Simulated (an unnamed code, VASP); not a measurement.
Hf in VASP and in the unnamed code

```
CELL_PARAMETERS angstrom
3.20476 0.00000 0.00000
-1.60238 2.77541 0.00000
0.00000 0.00000 22.60137
ATOMIC_POSITIONS crystal
Hf 0.33333 0.66667 0.33675
Hf 0.66667 0.33333 0.44093
Hf 0.33333 0.66667 0.55907
Hf 0.66667 0.33333 0.66325
```

Alike in both runs: functional PBE; k mesh 12 × 12 × 1; occupations gaussian, width 0.1 eV; no spin polarisation.

The unnamed code relaxed the structure, and its values are those at the end. VASP's run is a single point on that final structure, the one shown.

|  | VASP | unnamed code |
| --- | --- | --- |
| version | VASP 6.6.1 | unnamed code |
| potentials or method | VASP PAW PBE potentials, release 64 (Hf_pv) | scalar-relativistic, plane waves, PAW |
| plane-wave cutoff (eV) | 520 | 420 |
| valence electrons in the cell | 40 | 104 |

```csv
,VASP,unnamed code,unnamed code less VASP
gap on the k mesh at the Fermi level (eV),none,none,-
rms of the force components (eV/Å),0.025,0.001,-0.0242
```

A gap of «none» marks a metal or a gap that the smearing closes. VASP's potentials hold 40 valence electrons a cell and the unnamed code's 104, so a difference there can come from the potentials and not from the codes.

Neither program's run includes spin-orbit coupling.

How long it took:

- unnamed code: 69 s of wall time on 2 threads of an Arm Neoverse V1, started by `dft run input.yaml --threads 2 --pin off --max-ram 5632MiB --backend cpu --events-out ev --progress --plain --runs-dir out`.

Each time is that of a single run on a shared host, so it is rough. The unnamed code's time covers its whole relaxation, of 6 steps. The unnamed code was a development build.
